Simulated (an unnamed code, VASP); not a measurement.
Zr2CO2: VASP beside the unnamed code

Contents of POSCAR:

```
Zr2CO2
1.0
    3.2971907544      0.0000000000      0.0000000000
   -1.6485953772      2.8554509544      0.0000000000
    0.0000000000      0.0000000000     26.1600000000
O Zr C
2 2 1
Direct
    0.0000000000      0.0000000000      0.5335002663
    0.3333333333      0.6666666667      0.7096643636
    0.3333333333      0.6666666667      0.5681061749
    0.0000000000      0.0000000000      0.6749617483
    0.6666666667      0.3333333333      0.6215273402
```

Contents of INCAR.step1:

```
SYSTEM = Zr2CO2
PREC = Accurate ; ENCUT = 580
ISMEAR = 0 ; SIGMA = 0.04
LREAL = .FALSE. ; LASPH = .TRUE.
NELM = 120 ; LDIPOL = .TRUE.
IDIPOL = 3 ; DIPOL = 0.5 0.5 0.622
NBANDS = 28 ; GGA = PE
ALGO = Normal ; EDIFF = 1E-5
LWAVE = .TRUE. ; LCHARG = .FALSE.
GGA_COMPAT = .FALSE. ; NELMDL = -8
```

File INCAR.step2:

```
SYSTEM = Zr2CO2
PREC = Accurate ; ENCUT = 580
EDIFF = 1E-6 ; ISMEAR = 0
SIGMA = 0.04 ; LREAL = .FALSE.
LASPH = .TRUE. ; NELM = 120
ALGO = Normal ; ISIF = 2
LWAVE = .FALSE. ; LCHARG = .FALSE.
LDIPOL = .TRUE. ; IDIPOL = 3
DIPOL = 0.5 0.5 0.622 ; METAGGA = R2SCAN
LMIXTAU = .TRUE. ; LUSE_VDW = .TRUE.
IVDW_NL = 2 ; BPARAM = 11.95
CPARAM = 0.0093 ; NBANDS = 28
ISTART = 1 ; GGA_COMPAT = .FALSE.
```

KPOINTS

```
regular mesh
0
G
  12 12 1
  0 0 0
```

Input for the unnamed code:

```yaml
crystal:
  lattice:
    - [3.2971907544, 0.0, 0.0]
    - [-1.6485953772, 2.8554509544, 0.0]
    - [0.0, 0.0, 26.16]
  atoms:
    - { symbol: O, position: [0.0, 0.0, 0.5335002663] }
    - { symbol: Zr, position: [0.3333333333, 0.6666666667, 0.5681061749] }
    - { symbol: C, position: [0.6666666667, 0.3333333333, 0.6215273402] }
    - { symbol: Zr, position: [0.0, 0.0, 0.6749617483] }
    - { symbol: O, position: [0.3333333333, 0.6666666667, 0.7096643636] }
basis:
  ecutwfc: 500
kpoints:
  mp_grid: { grid: [12, 12, 1] }
hamiltonian:
  xc: r2scan
  dispersion: rvv10
  pseudopotentials: { kind: paw, paw: { folder: soft_1 } }
scf:
  occupations: { method: gaussian, width: 0.04 }
  n_extra_bands: 7
  max_iter: 160
output:
  forces: true
  eigenvalues: true
  write_density: true
  write_potential: true
  elf: true
  volumetric_format: npy
efield:
  axis: 3
  dipole_correction: true
```

Alike in both runs: task single point; functional r2SCAN; dispersion rVV10; k mesh 12 × 12 × 1; occupations gaussian, width 0.04 eV; no spin polarisation.

|  | VASP | unnamed code |
| --- | --- | --- |
| version | VASP 6.6.1 | unnamed code |
| potentials or method | VASP PAW PBE potentials, release 64 (O, Zr_sv, C), cutoff 580 eV | scalar-relativistic, plane waves, PAW |
| valence electrons in the cell | 40 | 40 |

|  | VASP | unnamed code | unnamed code less VASP |
| --- | --- | --- | --- |
| gap on the k mesh at the Fermi level (eV) | 1.24 | 1.24 | +0.002 |
| least direct gap on the mesh (eV) | 2.14 | 2.14 | +0.002 |
| rms of the force components (eV/Å) | 0.022 | 0.011 | -0.0112 |

VASP's potentials were made for PBE, not for r2SCAN. The unnamed code's warnings: xc potential rough in thin density.

How long it took:

|  | VASP | unnamed code |
| --- | --- | --- |
| wall time | not given | 18 s |
| run on | 1 core | 2 threads |
| processor | Intel Xeon 8259CL | Intel Xeon 6975P-C (Granite Rapids) |
| launch command | `mpirun -np 1 vasp_std > vasp.out` | `dft run input.yaml --threads 2 --pin off --max-ram 5120MiB --backend cpu --events-out ev --progress --plain --runs-dir out` |

Each run was timed once on a shared host, so it is rough. A time includes anything else that the run computed. The unnamed code was a development build.
